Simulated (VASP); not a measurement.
Here is a VASP 6.6.1 calculation.

The input INCAR:

```
SYSTEM = Be2Se
PREC = Accurate
ENCUT = 520
EDIFF = 1E-6
ISMEAR = 0
SIGMA = 0.1
LREAL = .FALSE.
LASPH = .TRUE.
NELM = 100
ALGO = Normal
ISIF = 2
LWAVE = .FALSE.
LCHARG = .FALSE.
GGA = PE
NBANDS = 12
```

KPOINTS

```
regular mesh
0
G
  6 6 6
  0 0 0
```

POSCAR

```
Be2Se
1.0
    4.0300949900      0.0000000000      0.0000000000
   -2.0150475000      3.4901646400      0.0000000000
    0.0000000000      0.0000000000      2.8115579900
Be Se
2 1
Direct
    0.3333333300      0.6666666700      0.5148209900
    0.6666666700      0.3333333300      0.4851790100
    0.0000000000      0.0000000000      0.0000000000
```

Potentials or basis: VASP PAW PBE potentials, release 64 (Be, Se).

Run with:

```console
$ cat potpaw_PBE.64/Be/POTCAR potpaw_PBE.64/Se/POTCAR > POTCAR
$ mpirun -np 1 vasp_std > vasp.out
```

**Question.** What does it give for the pressure?

**Answer.** 0.0 GPa.

**Question.** Predict the largest force.

**Answer.** 0.031 eV/Å.

**Question.** What does it give for the band gap on the k mesh?

**Answer.** Zero (bands 5 and 6 overlap by 4.18 eV).

Forces in eV/Å, atoms in the order of the input:
```
Be   0.000  0.000  0.031
Be   0.000  0.000 -0.031
Se   0.000  0.000  0.000
```

Caveat: the k points lie up to 0.37 Å⁻¹ apart, too coarse for converged energies and pressures of a metal.

Timing: the PBE single point behind this (3 atoms in its input) took 7.8 s of wall time on one MPI rank of AMD EPYC 9R45 (Zen 5). The host was shared with other jobs.
